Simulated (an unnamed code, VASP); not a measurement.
# W in VASP and in the unnamed code

File INCAR:

```
SYSTEM = W
PREC = Accurate
ENCUT = 400
EDIFF = 1E-6
ISMEAR = 1
SIGMA = 0.1
LREAL = .False.
LASPH = .True.
NELM = 120
ALGO = Normal
ISIF = 2
LWAVE = .False.
LCHARG = .False.
LDIPOL = .True.
IDIPOL = 3
DIPOL = 0.5 0.5 0.384
GGA = PS
NBANDS = 51
GGA_COMPAT = .False.
NELMDL = -8
```

File KPOINTS:

```
Automatic mesh
0
Gamma
  10 8 1
  0 0 0
```

The input POSCAR:

```
W
1.0
    3.2320794520      0.0000000000      0.0000000000
    0.0000000000      4.5053228725      0.0000000000
    0.0000000000      0.0000000000     23.7612036648
W
6
Direct
    0.0000000000      0.0000000000      0.2945978705
    0.5000000000      0.5000000000      0.2945978705
    0.5000000000      0.9995038318      0.3832839587
    1.0000000000      0.5004961682      0.3832839587
    0.0000000000      1.0053424103      0.4748350230
    0.5000000000      0.4946575897      0.4748350230
```

Input for the unnamed code:

```yaml
crystal:
  lattice:
    - [3.232079452, 0.0, 0.0]
    - [0.0, 4.5053228725, 0.0]
    - [0.0, 0.0, 23.7612036648]
  atoms:
    - { symbol: W, position: [0.0, 0.0, 0.2945978705] }
    - { symbol: W, position: [0.5, 0.5, 0.2945978705] }
    - { symbol: W, position: [0.5, 0.9995038318, 0.3832839587] }
    - { symbol: W, position: [1.0, 0.5004961682, 0.3832839587] }
    - { symbol: W, position: [0.0, 1.0053424103, 0.474835023] }
    - { symbol: W, position: [0.5, 0.4946575897, 0.474835023] }
basis:
  ecutwfc: 420
kpoints:
  mp_grid: { grid: [10, 8, 1] }
hamiltonian:
  xc: pbesol
  pseudopotentials: { kind: paw, paw: { folder: soft_1 } }
scf:
  occupations: { method: methfessel_paxton, width: 0.1 }
  n_extra_bands: 10
  max_iter: 160
output:
  forces: true
  eigenvalues: true
efield:
  axis: 3
  dipole_correction: true
```

Alike in both runs: task single point; functional PBEsol; k mesh 10 × 8 × 1; occupations methfessel-paxton of order 1, width 0.1 eV; no spin polarisation.

|  | VASP | unnamed code |
| --- | --- | --- |
| version | VASP 6.6.1 | unnamed code |
| potentials or method | VASP PAW PBE potentials, release 64 (W_sv) | scalar-relativistic, plane waves, PAW |
| plane-wave cutoff (eV) | 400 | 420 |
| valence electrons in the cell | 84 | 84 |

The unnamed code gave:

| Quantity | Value |
| --- | --- |
| gap on the k mesh at the Fermi level (eV) | none |
| rms of the force components (eV/Å) | 0.259 |

Q: What did VASP give for the same quantities?

A: gap on the k mesh at the Fermi level (eV): none; rms of the force components (eV/Å): 0.256.

VASP's potentials were made for PBE, not for PBEsol, and the unnamed code warns of the same on its side. Atom by atom the forces differ by 0.017 eV/Å (rms over components). A gap of «none» marks a metal or a gap that the smearing closes.

Neither program's run includes spin-orbit coupling.

Cost of the runs:

- unnamed code: 11 s of wall time on 4 threads of an Intel Xeon 6975P-C (Granite Rapids), started by `dft run input.yaml --threads 4 --pin off --max-ram 10240MiB --backend cpu --events-out ev --progress --plain --runs-dir out`.

Each time is that of a single run on a shared host, so it is rough. A time includes anything else that the run computed. The unnamed code was a development build.
